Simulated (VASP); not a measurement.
# Fe2Ni (P-3m1) in VASP: single point with PBEsol

Aim: the single point of Fe2Ni with PBEsol.

Program: VASP 6.6.1. These are calculated values, not measurements. Logs are shortened: lines on timing, memory, paths and dates and some standing lists are left out, and cuts for length are marked.

## (1) The cell of the first run

Symmetry: P-3m1, No. 164, trigonal system. Conventional cell: a = 2.518 Å, b = 2.518 Å, c = 6.267 Å, α = 90.00°, β = 90.00°, γ = 120.00°. Fe (site symmetry 3m) has 9 Fe at 2.52 to 2.59 Å and 3 Ni at 2.52 Å within 3.3 Å. Within 3.3 Å of Ni (site symmetry -3m) lie 6 Ni at 2.52 Å and 6 Fe at 2.52 Å.

## (2) Single point, PBEsol, collinear spin, ferromagnetic start

Input file INCAR:

```
SYSTEM = Fe2Ni
ALGO     = Normal         ! electronic algorithm
EDIFF    = 1E-6           ! SCF threshold, eV
ENCUT    = 600            ! plane-wave cutoff, eV
GGA      = PS             ! functional
GGA_COMPAT= .FALSE.      
ISIF     = 2              ! what is computed and relaxed
ISMEAR   = -1             ! smearing method
ISPIN    = 2              ! spin polarisation
LASPH    = .TRUE.         ! aspherical terms in the spheres
LCHARG   = .TRUE.         ! write CHGCAR
LELF     = .TRUE.         ! ELF
LMAXMIX  = 4              ! l up to which the mixer works
LORBIT   = 11             ! projections on sites
LREAL    = .FALSE.        ! projectors in reciprocal space
LVHAR    = .TRUE.       
LWAVE    = .FALSE.        ! write WAVECAR
MAGMOM   = 2.4 2.4 1      ! initial moments
NBANDS   = 24             ! bands
NELM     = 200            ! most SCF steps
PREC     = Accurate       ! precision mode
SIGMA    = 0.05           ! smearing width, eV
```

Input file KPOINTS:

```
k-points
0
G
  9 9 4
  0 0 0
```

Input file POSCAR:

```
Fe2Ni
1.0
    2.5176900000      0.0000000000      0.0000000000
   -1.2588400000      2.1803800000      0.0000000000
    0.0000000000      0.0000000000      6.2665800000
Fe Ni
2 1
Direct
    0.3333333333      0.6666666667      0.6714800000
    0.6666666667      0.3333333333      0.3285200000
    0.0000000000      0.0000000000      0.0000000000
```

Potentials or basis: VASP PAW PBE potentials, release 64 (Fe, Ni).

The run is started by

```sh
$ cat potpaw_PBE.64/Fe/POTCAR potpaw_PBE.64/Ni/POTCAR > POTCAR
$ mpirun -np 1 vasp_std > vasp.out
```

OUTCAR:

```text
SYSTEM = Fe2Ni
   EDIFF = 1E-6
   ENCUT = 600
   GGA = PS
   ISIF = 2
   ISMEAR = -1
   ISPIN = 2
   LASPH = .TRUE.
   LORBIT = 11
   LREAL = .FALSE.
   NELM = 200
   PREC = Accurate

 ion  position               nearest neighbor table
   1  0.333  0.667  0.671-   3 2.52   3 2.52   3 2.52   2 2.59   2 2.59   2 2.59
   2  0.667  0.333  0.329-   3 2.52   3 2.52   3 2.52   1 2.59   1 2.59   1 2.59
   3  0.000  0.000  0.000-   1 2.52   2 2.52   2 2.52   1 2.52   2 2.52   1 2.52

  LATTYP: Found a hexagonal cell.
 ALAT       =     2.5176900000
 C/A-ratio  =     2.4890196966

  Lattice vectors:

 A1 = (   2.5176900000,   0.0000000000,   0.0000000000)
 A2 = (  -1.2588400000,   2.1803800000,   0.0000000000)
 A3 = (   0.0000000000,   0.0000000000,   6.2665800000)

Analysis of symmetry for initial positions (statically):
=====================================================================
 Subroutine PRICEL returns:
 Original cell was already a primitive cell.

 Routine SETGRP: Setting up the symmetry group for a
 hexagonal supercell.

 Subroutine GETGRP returns: Found 12 space group operations
 (whereof 12 operations were pure point group operations)
 out of a pool of 24 trial point group operations.

The static configuration has the point symmetry D_3d.

Analysis of symmetry for dynamics (positions and initial velocities):
=====================================================================
 Subroutine PRICEL returns:
 Original cell was already a primitive cell.

 Routine SETGRP: Setting up the symmetry group for a
 hexagonal supercell.

 Subroutine GETGRP returns: Found 12 space group operations
 (whereof 12 operations were pure point group operations)
 out of a pool of 24 trial point group operations.

The dynamic configuration has the point symmetry D_3d.

Analysis of structural, dynamic, and magnetic symmetry:
=====================================================================
 Subroutine PRICEL returns:
 Original cell was already a primitive cell.

 Routine SETGRP: Setting up the symmetry group for a
 hexagonal supercell.

 Subroutine GETGRP returns: Found 12 space group operations
 (whereof 12 operations were pure point group operations)
 out of a pool of 24 trial point group operations.

The overall configuration has the point symmetry D_3d.

 Subroutine INISYM returns: Found 12 space group operations
[... 119 lines left out ...]
     AMIX_MAG =   1.60;   BMIX_MAG =  1.00
  volume/ion in A,a.u.               =      11.47        77.38
  Fermi-wavevector in a.u.,A,eV,Ry     =   1.491229  2.818014 30.256135  2.223763
  Thomas-Fermi vector in A             =   2.603910
   LORBIT       =     11    0 simple, 1 ext, 2 COOP (PROOUT), +10 PAW based schemes
   GGA     = PS    functional components
   LHFCALC =     F    Hartree Fock is set to
   AEXX    =    0.0000 exact exchange contribution
   IVDW    =     0    specifies the selected vdW correction
   LEPSILON=     F    determine dielectric tensor
   LRPA    =     F    only Hartree local field effects (RPA)
 spin polarized calculation
  energy-cutoff  :      600.00
  volume of cell :       34.40
 maximum number of plane-waves:      1167
   NGX =  9   NGY =  9   NGZ = 25

 number of electron      26.0000009 magnetization       5.6488843

 Free energy of the ion-electron system (eV)
  ---------------------------------------------------
  ext. energy  EPLUGINS =         0.00000000
  ---------------------------------------------------
  free energy    TOTEN  =       -23.76448229 eV

  energy without entropy =      -23.74528053  energy(sigma->0) =      -23.75488141

 E-fermi :   6.7005     XC(G=0): -13.1840

 val. band max:        6.6971540697   @ k =   0.4444   0.0000   0.2500
 cond. band min:       6.7227041154   @ k =   0.0000   0.0000   0.2500
 fundamental gap:      0.0255500457
 Fermi energy:         6.7004601191

 spin component 1

 k-point     1 :       0.0000    0.0000    0.0000
  band No.  band energies     occupation
      1      -2.0431      1.00000
      2       1.1086      1.00000
      3       1.1582      1.00000
      4       4.1357      1.00000
      5       4.1859      1.00000
      6       4.2789      1.00000
[... 637 lines left out ...]
     23      22.6951      0.00000
     24      22.9520      0.00000

 [... further k-points ...]

 spin component 2

 k-point     1 :       0.0000    0.0000    0.0000
  band No.  band energies     occupation
      1      -1.8466      1.00000
      2       1.5154      1.00000
      3       1.7640      1.00000
      4       4.8035      1.00000
      5       5.1304      1.00000
      6       5.1304      1.00000
[... 637 lines left out ...]
     23      23.2258      0.00000
     24      23.6306      0.00000

 [... further k-points ...]

------------------------ aborting loop because EDIFF is reached ----------------------------------------

  FORCE on cell =-STRESS in cart. coord.  units (eV):
  Direction    XX          YY          ZZ          XY          YZ          ZX
  --------------------------------------------------------------------------------------
  -------------------------------------------------------------------------------------
  Total       -1.9525025     -1.9524963     -1.8114514     -0.0000045      0.0000000      0.0000000
  in kB      -90.9362742    -90.9359823    -84.3669273     -0.0002085      0.0000000      0.0000000
  external PRESSURE =     -88.7463946 kB  Pullay stress =       0.0000000 kB

 VOLUME and BASIS-vectors are now :
 -----------------------------------------------------------------------------
  energy-cutoff  :      600.00
  volume of cell :       34.40
      direct lattice vectors                 reciprocal lattice vectors
     2.517690000  0.000000000  0.000000000     0.397189487  0.229316915  0.000000000
    -1.258840000  2.180380000  0.000000000     0.000000000  0.458635651  0.000000000
     0.000000000  0.000000000  6.266580000     0.000000000  0.000000000  0.159576675

 POSITION                                       TOTAL-FORCE (eV/Angst)
 -----------------------------------------------------------------------------------
      0.00000      1.45359      4.20788         0.000000     -0.000000      0.059762
      1.25885      0.72679      2.05870        -0.000000      0.000000     -0.059762
      0.00000      0.00000      0.00000         0.000000      0.000000      0.000000
 -----------------------------------------------------------------------------------
    total drift:                                0.000000      0.000000      0.000000

  FREE ENERGIE OF THE ION-ELECTRON SYSTEM (eV)
  ---------------------------------------------------
  free  energy   TOTEN  =       -23.7644822880 eV

  energy  without entropy=      -23.7452805326  energy(sigma->0) =      -23.75488141

 total charge

# of ion       s       p       d       tot
------------------------------------------
    1        0.483   0.513   6.208   7.204
    2        0.483   0.513   6.208   7.204
    3        0.503   0.514   8.304   9.321
--------------------------------------------------
tot          1.470   1.539  20.720  23.729

 magnetization (x)

# of ion       s       p       d       tot
------------------------------------------
    1       -0.013  -0.033   2.518   2.473
    2       -0.013  -0.033   2.518   2.473
    3       -0.020  -0.044   0.746   0.682
--------------------------------------------------
tot         -0.046  -0.110   5.783   5.627
```

OSZICAR:

```text
N       E                     dE             d eps       ncg     rms          rms(c)
DAV:   1     0.162976046165E+03    0.16298E+03   -0.11968E+04  4216   0.156E+03
DAV:   2    -0.189548206604E+02   -0.18193E+03   -0.16939E+03  4128   0.288E+02
DAV:   3    -0.274839040324E+02   -0.85291E+01   -0.81214E+01  4880   0.856E+01
DAV:   4    -0.275861730402E+02   -0.10227E+00   -0.10220E+00  5200   0.874E+00
[... 16 lines left out ...]
DAV:  21    -0.237644729545E+02   -0.15161E-04   -0.22725E-04  6744   0.176E-01    0.458E-02
DAV:  22    -0.237644827094E+02   -0.97549E-05   -0.12812E-05  5144   0.454E-02    0.193E-02
DAV:  23    -0.237644794683E+02    0.32411E-05   -0.22957E-06  3720   0.191E-02    0.305E-02
DAV:  24    -0.237644822116E+02   -0.27433E-05   -0.58468E-06  3528   0.341E-02    0.396E-03
DAV:  25    -0.237644822880E+02   -0.76417E-07   -0.43183E-07  2176   0.661E-03
   1 F= -.23764482E+02 E0= -.23754881E+02  d E =-.192018E-01  mag=     5.6493
```

stdout:

```text
POSCAR found type information on POSCAR FeNi
 POSCAR found :  2 types and       3 ions
 scaLAPACK will be used
 -----------------------------------------------------------------------------
|                                                                             |
|                                                                             |
|     You enforced a specific xc type in the INCAR file but a different       |
|     I HOPE YOU KNOW WHAT YOU ARE DOING!                                     |
|                                                                             |
 -----------------------------------------------------------------------------

 LDA part: xc-table for (Slater+PW92), standard interpolation
 POSCAR, INCAR and KPOINTS ok, starting setup
 FFT: planning ... GRIDC
 FFT: planning ... GRID_SOFT
 FFT: planning ... GRID
 WAVECAR not read
 entering main loop
```

It took 3 min on 1 thread of Intel Xeon 8481C, shared host; peak memory 0.21 GiB.

Results:

```
Free energy                                           : -23.7645 eV
Pressure                                              : -8.9 GPa
Largest force                                         : 0.060 eV/Å
Net moment                                            : 5.65 μB per cell
Site moments                                          : Fe +2.47; Ni +0.68 μB
Valence electrons inside the program's atomic spheres : Fe 7.20; Ni 9.32
```

Forces in eV/Å, atoms in the order of the input:
```
Fe   0.000  0.000  0.060
Fe   0.000  0.000 -0.060
Ni   0.000  0.000  0.000
```

Caveat: the cell stands under tension; the PAW data sets were made with another functional, which shifts forces and pressure a little.
